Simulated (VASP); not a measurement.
# ZrB in VASP: notebook, part 2 of 2

VASP 6.6.1.

## Step 5: Relaxation of cell and atoms, PBE

Input file INCAR:

```
SYSTEM = ZrB
ALGO     = Normal         ! electronic algorithm
EDIFF    = 1E-6           ! SCF threshold, eV
EDIFFG   = -0.01          ! ionic threshold
ENCUT    = 600            ! plane-wave cutoff, eV
GGA      = PE             ! functional
IBRION   = 2              ! ionic algorithm
ISIF     = 3              ! what is computed and relaxed
ISMEAR   = 0              ! smearing method
LASPH    = .True.         ! aspherical terms in the spheres
LCHARG   = .False.        ! write CHGCAR
LREAL    = .False.        ! projectors in reciprocal space
LWAVE    = .False.        ! write WAVECAR
NELM     = 80             ! most SCF steps
NSW      = 100            ! ionic steps
PREC     = Accurate       ! precision mode
SIGMA    = 0.1            ! smearing width, eV
```

Input file KPOINTS:

```
k-points
0
Gamma
  18 18 20
  0 0 0
```

Input file POSCAR:

```
ZrB
1.0
    3.1703782013      0.0000000000      0.0000000000
    0.0000000000      3.1703782013      0.0000000000
    0.0000000000      0.0000000000      2.7342620460
Zr B
1 1
Direct
    0.5000000000      0.5000000000      0.0000000000
    0.0000000000      0.0000000000      0.5000000000
```

Potentials or basis: VASP PAW PBE potentials, release 64 (Zr_sv, B).

Launch:

```bash
> cat potpaw_PBE.64/Zr_sv/POTCAR potpaw_PBE.64/B/POTCAR > POTCAR
> mpirun -np 1 vasp_std > vasp.out
```

OUTCAR:

```text
SYSTEM = ZrB
   EDIFF = 1E-6
   EDIFFG = -0.01
   ENCUT = 600
   GGA = PE
   IBRION = 2
   ISIF = 3
   ISMEAR = 0
   LASPH = .True.
   LREAL = .False.
   NELM = 80
   NSW = 100
   PREC = Accurate

 ion  position               nearest neighbor table
   1  0.500  0.500  0.000-   2 2.63   2 2.63   2 2.63   2 2.63   2 2.63   2 2.63   2 2.63   2 2.63

   2  0.000  0.000  0.500-   1 2.63   1 2.63   1 2.63   1 2.63   1 2.63   1 2.63   1 2.63   1 2.63

  LATTYP: Found a simple tetragonal cell.
 ALAT       =     3.1703782013
 C/A-ratio  =     0.8624403375

  Lattice vectors:

 A1 = (   3.1703782013,   0.0000000000,   0.0000000000)
 A2 = (   0.0000000000,   3.1703782013,   0.0000000000)
 A3 = (   0.0000000000,   0.0000000000,   2.7342620460)

Analysis of symmetry for initial positions (statically):
=====================================================================
 Subroutine PRICEL returns:
 Original cell was already a primitive cell.

 Routine SETGRP: Setting up the symmetry group for a
 simple tetragonal supercell.

 Subroutine GETGRP returns: Found 16 space group operations
 (whereof 16 operations were pure point group operations)
 out of a pool of 16 trial point group operations.

The static configuration has the point symmetry D_4h.

Analysis of symmetry for dynamics (positions and initial velocities):
=====================================================================
 Subroutine PRICEL returns:
 Original cell was already a primitive cell.

 Routine SETGRP: Setting up the symmetry group for a
 simple tetragonal supercell.

 Subroutine GETGRP returns: Found 16 space group operations
 (whereof 16 operations were pure point group operations)
 out of a pool of 16 trial point group operations.

The dynamic configuration has the point symmetry D_4h.

 Subroutine INISYM returns: Found 16 space group operations
[... 135 lines left out ...]
   NGX = 13   NGY = 13   NGZ = 11

--------------------------------------- Ionic step        1  -------------------------------------------

 number of electron      14.9999999 magnetization

 Free energy of the ion-electron system (eV)
  ---------------------------------------------------
  ext. energy  EPLUGINS =         0.00000000
  ---------------------------------------------------
  free energy    TOTEN  =       -15.11819908 eV

  energy without entropy =      -15.11023309  energy(sigma->0) =      -15.11421608

------------------------ aborting loop because EDIFF is reached ----------------------------------------

  FORCE on cell =-STRESS in cart. coord.  units (eV):
  Direction    XX          YY          ZZ          XY          YZ          ZX
  --------------------------------------------------------------------------------------
  -------------------------------------------------------------------------------------
  Total        0.0643945      0.0643945     -0.1987603      0.0000000     -0.0000000     -0.0000000
  in kB        3.7540262      3.7540262    -11.5871834      0.0000000     -0.0000000     -0.0000000
  external PRESSURE =      -1.3597103 kB  Pullay stress =       0.0000000 kB
[... 131 lines left out ...]
--------------------------------------- Ionic step        5  -------------------------------------------

 number of electron      14.9999999 magnetization

 Free energy of the ion-electron system (eV)
  ---------------------------------------------------
  ext. energy  EPLUGINS =         0.00000000
  ---------------------------------------------------
  free energy    TOTEN  =       -15.11884375 eV

  energy without entropy =      -15.11112767  energy(sigma->0) =      -15.11498571

 E-fermi :   9.4713     XC(G=0): -11.8660

 val. band max:        9.4700937690   @ k =   0.2778   0.2222   0.3500
 cond. band min:       9.4715394931   @ k =   0.1667   0.1111   0.3000
 fundamental gap:      0.0014457240
 Fermi energy:         9.4712962409

 k-point     1 :       0.0000    0.0000    0.0000
  band No.  band energies     occupation
      1     -39.1039      2.00000
      2     -16.9023      2.00000
      3     -16.9023      2.00000
      4     -16.1113      2.00000
      5      -0.1851      2.00000
      6       7.5536      2.00000
      7       7.5638      2.00000
      8      11.1725      0.00000
      9      11.1725      0.00000
     10      13.1183      0.00000
     11      14.0959      0.00000
[... 309 lines left out ...]
 k-point    24 :       0.3333    0.1111    0.0000
  band No.  band energies     occupation
      1     -39.0539      2.00000
      2     -17.3938      2.00000
      3     -16.9271      2.00000
      4     -16.0700      2.00000
      5       1.6739      2.00000
      6       5.7343      2.00000
      7       7.9393      2.00000
      8       8.5539      2.00000
      9      11.9057      0.00000
     10      13.1275      0.00000
     11      14.8456      0.00000

 [... further k-points ...]

------------------------ aborting loop because EDIFF is reached ----------------------------------------

  FORCE on cell =-STRESS in cart. coord.  units (eV):
  Direction    XX          YY          ZZ          XY          YZ          ZX
  --------------------------------------------------------------------------------------
  -------------------------------------------------------------------------------------
  Total       -0.0006958     -0.0006958     -0.0000909      0.0000000     -0.0000000     -0.0000000
  in kB       -0.0406025     -0.0406025     -0.0053058      0.0000000     -0.0000000     -0.0000000
  external PRESSURE =      -0.0288369 kB  Pullay stress =       0.0000000 kB
[... 17 lines left out ...]
  FREE ENERGIE OF THE ION-ELECTRON SYSTEM (eV)
  ---------------------------------------------------
  free  energy   TOTEN  =       -15.1188437474 eV

  energy  without entropy=      -15.1111276749  energy(sigma->0) =      -15.11498571

 reached required accuracy - stopping structural energy minimisation
```

Run time: 4.7 min. Hardware: 1 thread of AMD EPYC 9R45 (Zen 5), shared host; peak memory 0.35 GiB.

Results:

* Free energy: -15.1188 eV
* Relaxed volume: 13.73 Å³/atom
* Relaxed cell: a = 3.177 Å, b = 3.177 Å, c = 2.720 Å, α = 90.00°, β = 90.00°, γ = 90.00°
* Space group after relaxing (to 0.1 Å): P4/mmm (No. 123)
* Energy gained by relaxing: 0.3 meV/atom
* Ionic steps: 5
* Pressure after relaxing: 0.0 GPa
* Band gap on the k mesh: zero (an odd number of electrons rules out a gap without spin polarisation)

Step by step:
```
step  energy change (eV)  largest force (eV/Å)  pressure (GPa)  volume (Å³)
   1              0.0000                0.0000           -0.14        27.48
   2             -0.0006                0.0000            0.12        27.44
   3             -0.0006                0.0000            0.14        27.43
   4             -0.0006                0.0000           -0.12        27.48
   5             -0.0006                0.0000            0.00        27.46
```

Final structure:
```
Zr B
1.0
     3.17697    0.00000    0.00000
     0.00000    3.17697    0.00000
     0.00000    0.00000    2.72044
Zr B
1 1
Direct
  0.50000 0.50000 0.00000
  0.00000 0.00000 0.50000
```

## Step 6: Summary

```csv
task,spin,cell,k mesh,cutoff (eV),gap on the mesh (eV),pressure (GPa)
single point,off,"a = 3.171, b = 3.169, c = 2.734 Å, 2 atoms",6 × 6 × 6,520,none,0.1
single point,collinear,"a = 3.170, b = 3.170, c = 2.734 Å, 2 atoms",6 × 6 × 6,520,none,0.1
single point,off,"a = 3.177, b = 3.177, c = 2.719 Å, 2 atoms",18 × 18 × 20,520,none,0.1
relaxation of cell and atoms,off,"relaxed from a = 3.170, b = 3.170, c = 2.734 Å, 2 atoms",18 × 18 × 20,600,none,0.0
```

Alike in all rows: level PBE; potentials or basis VASP PAW PBE potentials, release 64 (Zr_sv, B); smearing gaussian 0.1 eV.

Caveats: some runs use coarse meshes.

Absolute energies hang on the potentials; compare differences alone.
